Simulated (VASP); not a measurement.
# Hf7SiO15 (a cell with a defect): single point with PBE

System: Hf7SiO15 (a cell with a defect).

```
Hf Si O
1.0
     0.00000    5.06970    5.10173
     5.29432    0.00000    5.10173
     5.29432    5.06970    0.00000
Hf Si O
7 1 15
Direct
  0.24636 0.00156 0.02943
  0.26153 0.47677 0.00078
  0.78434 0.96728 0.49580
  0.21423 0.02886 0.51070
  0.72940 0.51174 0.99394
  0.24752 0.49009 0.46809
  0.75872 0.02007 0.95328
  0.64318 0.54899 0.53198
  0.03521 0.33590 0.05204
  0.52981 0.81020 0.55784
  0.40127 0.47103 0.66187
  0.90855 0.97663 0.15790
  0.15109 0.36439 0.34148
  0.62415 0.86663 0.87522
  0.35155 0.65040 0.10840
  0.85456 0.13982 0.60544
  0.14223 0.85983 0.39720
  0.63557 0.37832 0.87039
  0.41815 0.08010 0.14058
  0.91565 0.59252 0.65693
  0.21998 0.15271 0.71658
  0.06889 0.78546 0.85985
  0.58743 0.27836 0.33835
```

```yaml
Program: VASP 6.6.1
Task: single point
Functional: PBE
Potentials_or_basis: VASP PAW PBE potentials, release 64 (Hf_pv, Si, O)
Cutoff: 520 eV
k_mesh: 1 × 1 × 1, shifted
Occupations: fermi-dirac, width 0.01 eV
Spin: no spin polarisation
Dipole_correction: no
Further_INCAR_settings: ALGO = Normal; EDIFF = 1e-06; NBANDS = 99
```

```
Pressure               : -3.0 GPa
Largest force          : 0.332 eV/Å
Band gap on the k mesh : 2.28 eV
```

Forces in eV/Å, atoms in the order of the input:
```
Hf   0.110  0.059  0.119
Hf  -0.063  0.016 -0.025
Hf  -0.029  0.060 -0.014
Hf  -0.027 -0.230  0.164
Hf  -0.147  0.043 -0.239
Hf  -0.136  0.046 -0.195
Hf  -0.025 -0.116  0.171
Si  -0.080  0.071 -0.063
O    0.059 -0.072  0.033
O    0.105 -0.057  0.089
O    0.057 -0.124 -0.218
O    0.085  0.006 -0.067
O   -0.050  0.204 -0.028
O   -0.061  0.099 -0.042
O    0.065 -0.041  0.045
O   -0.076  0.144 -0.202
O   -0.044 -0.016 -0.097
O    0.085  0.044  0.070
O    0.006 -0.179  0.009
O    0.098 -0.104  0.210
O   -0.008  0.082 -0.116
O   -0.058  0.127  0.097
O    0.135 -0.063  0.297
```

Stress tensor (GPa, compression positive):
```
-1.88 -0.65  0.44
-0.65 -5.22  1.24
 0.44  1.24 -1.78
```

Levels at points of the mesh, in eV from the valence-band top:
```csv
k point,band 78,band 79,band 80,band 81,band 82,band 83,band 84,band 85,band 86,band 87
"(0.25, 0.25, 0.25)",-2.06,-1.88,-1.74,-1.60,-0.01,2.34,3.03,3.21,3.25,3.51
```

Wall time 4.2 min on 1 thread of Intel Xeon 8481C, on a shared host, peak memory 0.45 GiB.

Caveat: spin-orbit coupling is left out, which moves the levels of the heavy elements.
